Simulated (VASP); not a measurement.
A run of VASP 6.6.1 is set up as follows.

File INCAR:

```
PREC     = Accurate       # precision mode
ENCUT    = 520            # plane-wave cutoff, eV
EDIFF    = 1E-6           # SCF threshold, eV
ISMEAR   = 0              # smearing method
SIGMA    = 0.15           # smearing width, eV
LREAL    = False          # projectors in reciprocal space
LASPH    = True           # aspherical terms in the spheres
NELM     = 150            # most SCF steps
ALGO     = Normal         # electronic algorithm
ISIF     = 2              # what is computed and relaxed
LWAVE    = False          # write WAVECAR
LCHARG   = False          # write CHGCAR
LMAXMIX  = 4              # l up to which the mixer works
LDAU     = True           # DFT+U
LDAUTYPE = 2            
LDAUL    = -1 2           # shell
LDAUU    = 0 2            # U, eV
LDAUJ    = 0 0          
LDAUPRINT= 1            
GGA      = PS             # functional
NBANDS   = 13             # bands
```

File KPOINTS:

```
Automatic mesh
0
Gamma
  16 16 16
```

The input POSCAR:

```
AlCo
1.0
    2.8194032100      0.0000000000      0.0000000000
    0.0000000000      2.8194032100      0.0000000000
    0.0000000000      0.0000000000      2.5938509532
Al Co
1 1
Direct
    0.0000000000      0.0000000000      0.0000000000
    0.5000000000      0.5000000000      0.5000000000
```

Potentials or basis: VASP PAW PBE potentials, release 64 (Al, Co).

Command:

```sh
$ cat potpaw_PBE.64/Al/POTCAR potpaw_PBE.64/Co/POTCAR > POTCAR
$ mpirun -np 1 vasp_std > vasp.out
```

(1) Predict the pressure.

(2) Estimate the band gap on the k mesh.

Results:

(1) 17.5 GPa.

(2) zero (bands 6 and 7 overlap by 2.85 eV).

Caveat: the stress differs along the axes, from 9 to 35 GPa; the PAW data sets were made with another functional, which shifts forces and pressure a little; the run has no spin polarisation; U without spin polarisation on a metal has little footing; the U is typed as a test and isn't derived for this compound.

The PBEsol+U single point behind this (2 atoms in its input) needed 2.2 min of wall time on one MPI rank of AMD EPYC 7R13. The host was shared with other jobs, which can slow a run.
